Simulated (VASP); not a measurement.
# W3C in VASP: single point with PBE+D3(BJ)

Aim: the single point of W3C with PBE+D3(BJ).

Program: VASP 6.6.1. These are calculated values, not measurements. Logs are shortened: lines on timing, memory, paths and dates and some standing lists are left out, and cuts for length are marked.

### Step 1. The cell of the first run

The cell holds a slab with vacuum, 4 atoms: a = 2.855 Å, b = 2.855 Å, c = 20.197 Å, α = 90.00°, β = 90.00°, γ = 120.00°.

### Step 2. Single point, PBE+D3(BJ)

The input, INCAR:

```
SYSTEM = W3C
PREC = Accurate
ENCUT = 520
EDIFF = 1E-6
ISMEAR = -4
SIGMA = 0.1
LREAL = .False.
LASPH = .True.
NELM = 120
ALGO = Normal
ISIF = 2
LWAVE = .False.
LCHARG = .False.
LDIPOL = .True.
IDIPOL = 3
DIPOL = 0.5 0.5 0.364
GGA = PE
IVDW = 12
NBANDS = 31
GGA_COMPAT = .False.
NELMDL = -8
```

The input, KPOINTS:

```
Automatic mesh
0
Gamma
  9 9 1
  0 0 0
```

The input, POSCAR:

```
W3C
1.0
    2.8547213223      0.0000000000      0.0000000000
   -1.4273606611      2.4722611858      0.0000000000
    0.0000000000      0.0000000000     20.1973423164
W C
3 1
Direct
    0.6666666667      0.3333333334      0.1980458586
    0.3333333333      0.6666666666      0.3143385340
    0.0000000000      0.0000000000      0.4306181566
    0.3333333333      0.1666666667      0.5120367618
```

Potentials or basis: VASP PAW PBE potentials, release 64 (W_sv, C).

Command:

```sh
$ cat potpaw_PBE.64/W_sv/POTCAR potpaw_PBE.64/C/POTCAR > POTCAR
$ mpirun -np 1 vasp_std > vasp.out
```

OUTCAR:

```text
SYSTEM = W3C
   PREC = Accurate
   ENCUT = 520
   EDIFF = 1E-6
   ISMEAR = -4
   LREAL = .False.
   LASPH = .True.
   NELM = 120
   ISIF = 2
   GGA = PE
   IVDW = 12
   NELMDL = -8
 IVDW          = 12

 ion  position               nearest neighbor table
   1  0.667  0.333  0.198-   2 2.87   2 2.87   2 2.87
   2  0.333  0.667  0.314-   3 2.87   3 2.87   3 2.87   1 2.87   1 2.87   1 2.87
   3  0.000  0.000  0.431-   4 1.84   4 2.73   4 2.73   2 2.87   2 2.87   2 2.87
   4  0.333  0.167  0.512-   3 1.84   3 2.73   3 2.73

  LATTYP: Found a hexagonal cell.
 ALAT       =     2.8547213223
 C/A-ratio  =     7.0750661925

  Lattice vectors:

 A1 = (   2.8547213223,   0.0000000000,   0.0000000000)
 A2 = (  -1.4273606611,   2.4722611858,   0.0000000000)
 A3 = (   0.0000000000,   0.0000000000,  20.1973423164)

Analysis of symmetry for initial positions (statically):
=====================================================================
 Subroutine PRICEL returns:
 Original cell was already a primitive cell.

 Routine SETGRP: Setting up the symmetry group for a
 hexagonal supercell.

 Subroutine GETGRP returns: Found  2 space group operations
 (whereof  2 operations were pure point group operations)
 out of a pool of 24 trial point group operations.

The static configuration has the point symmetry C_1h.

Analysis of symmetry for dynamics (positions and initial velocities):
=====================================================================
 Subroutine PRICEL returns:
 Original cell was already a primitive cell.

 Routine SETGRP: Setting up the symmetry group for a
 hexagonal supercell.

 Subroutine GETGRP returns: Found  2 space group operations
 (whereof  2 operations were pure point group operations)
 out of a pool of 24 trial point group operations.

The dynamic configuration has the point symmetry C_1h.

 Subroutine INISYM returns: Found  2 space group operations
 (whereof  2 operations are pure point group operations),
 and found     1 'primitive' translations

----------------------------------------------------------------------------------------

                                     Primitive cell

  volume of cell :     142.5451

  direct lattice vectors                    reciprocal lattice vectors
     2.854721322  0.000000000  0.000000000     0.350296890  0.202244004  0.000000000
    -1.427360661  2.472261186  0.000000000     0.000000000  0.404488007  0.000000000
     0.000000000  0.000000000 20.197342316     0.000000000  0.000000000  0.049511465

  length of vectors
     2.854721322  2.854721322 20.197342316     0.404488007  0.404488007  0.049511465

  position of ions in fractional coordinates (direct lattice)
     0.666666667  0.333333333  0.198045859
     0.333333333  0.666666667  0.314338534
     0.000000000  0.000000000  0.430618157
     0.333333333  0.166666667  0.512036762

  ion indices of the primitive-cell ions
   primitive index   ion index
                 1           1
                 2           2
                 3           3
                 4           4

----------------------------------------------------------------------------------------

 KPOINTS: Automatic mesh

Automatic generation of k-mesh.
 Grid dimensions read from file:
 generate k-points for:    9    9    1

 Generating k-lattice:

  Cartesian coordinates                     Fractional coordinates (reciprocal lattice)
     0.038921877  0.022471556  0.000000000     0.111111111 -0.000000000  0.000000000
     0.000000000  0.044943112  0.000000000     0.000000000  0.111111111  0.000000000
     0.000000000  0.000000000  0.049511465     0.000000000  0.000000000  1.000000000

  Length of vectors
     0.044943112  0.044943112  0.049511465

  Shift w.r.t. Gamma in fractional coordinates (k-lattice)
     0.000000000  0.000000000  0.000000000

 TETIRR: Found    125 inequivalent tetrahedra from      486

 Subroutine IBZKPT returns following result:
 ===========================================

 Found     25 irreducible k-points:

 Following reciprocal coordinates:
            Coordinates               Weight
  0.000000  0.000000  0.000000      1.000000
  0.111111 -0.000000  0.000000      2.000000
  0.000000  0.111111  0.000000      4.000000
  0.222222 -0.000000  0.000000      2.000000
  0.000000  0.222222  0.000000      4.000000
  0.333333  0.000000  0.000000      2.000000
[... 16 lines left out ...]
 -0.222222 -0.444444  0.000000      4.000000
  0.444444  0.333333  0.000000      4.000000
   k-points           NKPTS =     25   k-points in BZ     NKDIM =     25   number of bands    NBANDS=     31
   number of dos      NEDOS =    301   number of ions     NIONS =      4
   total plane-waves  NPLWV =  86400
   dimension x,y,z NGX =    24 NGY =   24 NGZ =  150
   dimension x,y,z NGXF=    48 NGYF=   48 NGZF=  300
   ions per type =               3   1
   NGX,Y,Z   is equivalent  to a cutoff of  13.98, 13.98, 12.35 a.u.
   NGXF,Y,Z  is equivalent  to a cutoff of  27.95, 27.95, 24.69 a.u.
 SYSTEM =  W3C
   PREC   = accura    normal or accurate (medium, high low for compatibility)
   ISTART =      0    job   : 0-new  1-cont  2-samecut
   ICHARG =      2    charge: 1-file 2-atom 10-const
   ISPIN  =      1    spin polarized calculation?
   LNONCOLLINEAR =      F non collinear calculations
   LSORBIT =      F    spin-orbit coupling
   LASPH  =      T    aspherical Exc in radial PAW
   ENCUT  =  520.0 eV  38.22 Ry    6.18 a.u.   5.31  5.31 37.55*2*pi/ulx,y,z
   NELM   =    120;   NELMIN=  2; NELMDL= -8     # of ELM steps
   EDIFF  = 0.1E-05   stopping-criterion for ELM
   LREAL  =      F    real-space projection
   EDIFFG = 0.1E-04   stopping-criterion for IOM
   NSW    =      0    number of steps for IOM
   IBRION =     -1    ionic relax: 0-MD 1-quasi-New 2-CG
   NFREE  =      0    steps in history (QN), initial steepest desc. (CG)
   ISIF   =      2    stress and relaxation
   ISYM   =      2    0-nonsym 1-usesym 2-fastsym
   POTIM  = 0.5000    time-step for ionic-motion
   TEBEG  =    0.0;   TEEND  =   0.0 temperature during run
   PSTRESS=    0.0 pullay stress
   NELECT =      46.0000    total number of electrons
   NUPDOWN=      -1.0000    fix difference up-down
   EMIN   =  10.00;   EMAX   =-10.00  energy-range for DOS
   EFERMI =   0.00;   METHOD = LEGACY
   ISMEAR =    -4;   SIGMA  =   0.10  broadening in eV -4-tet -1-fermi 0-gaus
   EFERMI_NEDOS =   21; number of points for ismear=-14 and -15
   IALGO  =     38    algorithm
   IMIX   =      4    mixing-type and parameters
     AMIX     =   0.40;   BMIX     =  1.00
     AMIX_MAG =   1.60;   BMIX_MAG =  1.00
  volume/ion in A,a.u.               =      35.64       240.49
  Fermi-wavevector in a.u.,A,eV,Ry     =   1.122906  2.121984 17.155825  1.260918
  Thomas-Fermi vector in A             =   2.259569
   LORBIT       =      0    0 simple, 1 ext, 2 COOP (PROOUT), +10 PAW based schemes
   GGA     = PE    functional components
   LHFCALC =     F    Hartree Fock is set to
   AEXX    =    0.0000 exact exchange contribution
   IVDW    =    12    specifies the selected vdW correction
   LEPSILON=     F    determine dielectric tensor
   LRPA    =     F    only Hartree local field effects (RPA)
 non-spin polarized calculation
 Fermi weights with tetrahedron method witout Bloechl corrections
  energy-cutoff  :      520.00
  volume of cell :      142.55
 maximum number of plane-waves:      3867
 NGX is ok and might be reduce to    24

 dipolmoment           0.000000      0.000000     -0.422772 electrons x Angstroem

 number of electron      46.0000000 magnetization

 dipolmoment           0.000000      0.000000      0.072908 electrons x Angstroem

 Free energy of the ion-electron system (eV)
  ---------------------------------------------------
  ext. energy  EPLUGINS =         0.00000000
  ---------------------------------------------------
  free energy    TOTEN  =       -41.44477673 eV

  energy without entropy =      -41.44477673  energy(sigma->0) =      -41.44477673

 E-fermi :   0.3064     XC(G=0):  -6.2632

 val. band max:        0.3718051297   @ k =  -0.4444   0.3333   0.0000
 cond. band min:       0.2320084627   @ k =   0.0000   0.1111   0.0000
 fundamental gap:     -0.1397966670
 Fermi energy:         0.3063700710

 k-point     1 :       0.0000    0.0000    0.0000
  band No.  band energies     occupation
      1     -73.4548      2.00000
      2     -73.4061      2.00000
      3     -73.2225      2.00000
      4     -38.0779      2.00000
      5     -37.6856      2.00000
      6     -37.3011      2.00000
[... 23 lines left out ...]
     30       3.1353      0.00000
     31       4.2662      0.00000

 k-point     2 :       0.1111   -0.0000    0.0000
  band No.  band energies     occupation
      1     -73.4453      2.00000
      2     -73.3992      2.00000
      3     -73.2145      2.00000
      4     -38.0468      2.00000
      5     -37.6843      2.00000
      6     -37.3446      2.00000
[... 23 lines left out ...]
     30       3.2078      0.00000
     31       4.2805      0.00000

 k-point     3 :       0.0000    0.1111    0.0000
  band No.  band energies     occupation
      1     -73.4453      2.00000
      2     -73.3992      2.00000
      3     -73.2145      2.00000
      4     -38.0472      2.00000
      5     -37.6838      2.00000
      6     -37.3280      2.00000
[... 23 lines left out ...]
     30       3.4122      0.00000
     31       4.0546      0.00000

 k-point     4 :       0.2222   -0.0000    0.0000
  band No.  band energies     occupation
      1     -73.4209      2.00000
      2     -73.3821      2.00000
      3     -73.1941      2.00000
      4     -37.9697      2.00000
      5     -37.7387      2.00000
      6     -37.5273      2.00000
[... 23 lines left out ...]
     30       3.2306      0.00000
     31       4.2831      0.00000

 k-point     5 :       0.0000    0.2222    0.0000
  band No.  band energies     occupation
      1     -73.4209      2.00000
      2     -73.3821      2.00000
      3     -73.1943      2.00000
      4     -37.9725      2.00000
      5     -37.7281      2.00000
      6     -37.5179      2.00000
[... 23 lines left out ...]
     30       3.6639      0.00000
     31       3.8437      0.00000
[... 542 lines left out ...]
     30       4.7797      0.00000
     31       5.8056      0.00000

 k-point    22 :       0.3333    0.2222    0.0000
  band No.  band energies     occupation
      1     -73.3609      2.00000
      2     -73.3499      2.00000
      3     -73.1491      2.00000
      4     -38.0220      2.00000
      5     -37.9231      2.00000
      6     -37.8318      2.00000
[... 23 lines left out ...]
     30       5.4164      0.00000
     31       6.3284      0.00000

 k-point    23 :      -0.2222   -0.4444    0.0000
  band No.  band energies     occupation
      1     -73.3609      2.00000
      2     -73.3499      2.00000
      3     -73.1493      2.00000
      4     -37.9944      2.00000
      5     -37.9241      2.00000
      6     -37.8313      2.00000
[... 23 lines left out ...]
     30       4.9524      0.00000
     31       6.8402      0.00000

 k-point    24 :       0.4444    0.3333    0.0000
  band No.  band energies     occupation
      1     -73.3609      2.00000
      2     -73.3499      2.00000
      3     -73.1493      2.00000
      4     -38.0019      2.00000
      5     -37.9322      2.00000
      6     -37.8321      2.00000
[... 23 lines left out ...]
     30       5.2065      0.00000
     31       6.4481      0.00000

 [... further k-points ...]

------------------------ aborting loop because EDIFF is reached ----------------------------------------

 vacuum level on the upper side and lower side of the slab       (xc-potential included)         0.827        -1.047

 Edisp (eV)   -1.56140

 E8    (eV) :    -0.7947

  FORCE on cell =-STRESS in cart. coord.  units (eV):
  Direction    XX          YY          ZZ          XY          YZ          ZX
  --------------------------------------------------------------------------------------
  -------------------------------------------------------------------------------------
  Total      -4.29068    -3.97434    -0.33377    -0.27395     1.38675     2.40192
  in kB     -48.22630   -44.67078    -3.75145    -3.07917    15.58681    26.99709
  external pressure =      -32.22 kB  Pullay stress =        0.00 kB

 VOLUME and BASIS-vectors are now :
 -----------------------------------------------------------------------------
  energy-cutoff  :      520.00
  volume of cell :      142.55
      direct lattice vectors                 reciprocal lattice vectors
     2.854721322  0.000000000  0.000000000     0.350296890  0.202244004  0.000000000
    -1.427360661  2.472261186  0.000000000     0.000000000  0.404488007  0.000000000
     0.000000000  0.000000000 20.197342316     0.000000000  0.000000000  0.049511465

 POSITION                                       TOTAL-FORCE (eV/Angst)
 -----------------------------------------------------------------------------------
      1.42736      0.82409      4.00000         0.049232      0.028424     -0.045767
      0.00000      1.64817      6.34880         0.075691      0.043700      0.268022
      0.00000      0.00000      8.69734        -1.834259     -1.059010     -0.306049
      0.71368      0.41204     10.34178         1.709336      0.986886      0.083794
 -----------------------------------------------------------------------------------
    total drift:                                0.000004      0.000002      0.000231

  FREE ENERGIE OF THE ION-ELECTRON SYSTEM (eV)
  ---------------------------------------------------
  free  energy   TOTEN  =       -43.0061798090 eV

  energy  without entropy=      -43.0061798090  energy(sigma->0) =      -43.00617981

 vacuum level on the upper side and lower side of the slab         7.220         5.291
```

Run time: 5.7 min. Hardware: 1 thread of Intel Xeon 8481C, shared host; peak memory 0.33 GiB.

What came out:

| Quantity | Value |
| --- | --- |
| Free energy | -43.0062 eV |
| Largest force | 2.140 eV/Å |
| Band gap on the k mesh | zero (bands 23 and 24 overlap by 0.78 eV) |
| Dispersion energy per atom | -0.390 eV |

Forces in eV/Å, atoms in the order of the input:
```
W    0.049  0.028 -0.046
W    0.076  0.044  0.268
W   -1.834 -1.059 -0.306
C    1.709  0.987  0.084
```

Levels at points of the mesh, in eV from the Fermi level:
```tsv
k point	band 20	band 21	band 22	band 23	band 24	band 25	band 26	band 27
(0.00, 0.00, 0.00)	-0.90	-0.54	-0.37	-0.07	-0.04	0.00	0.45	1.65
```

Caveat: three body term missing; spin-orbit coupling is left out, which moves the levels of the heavy elements; tetrahedron occupations give inexact forces and stress in metals.
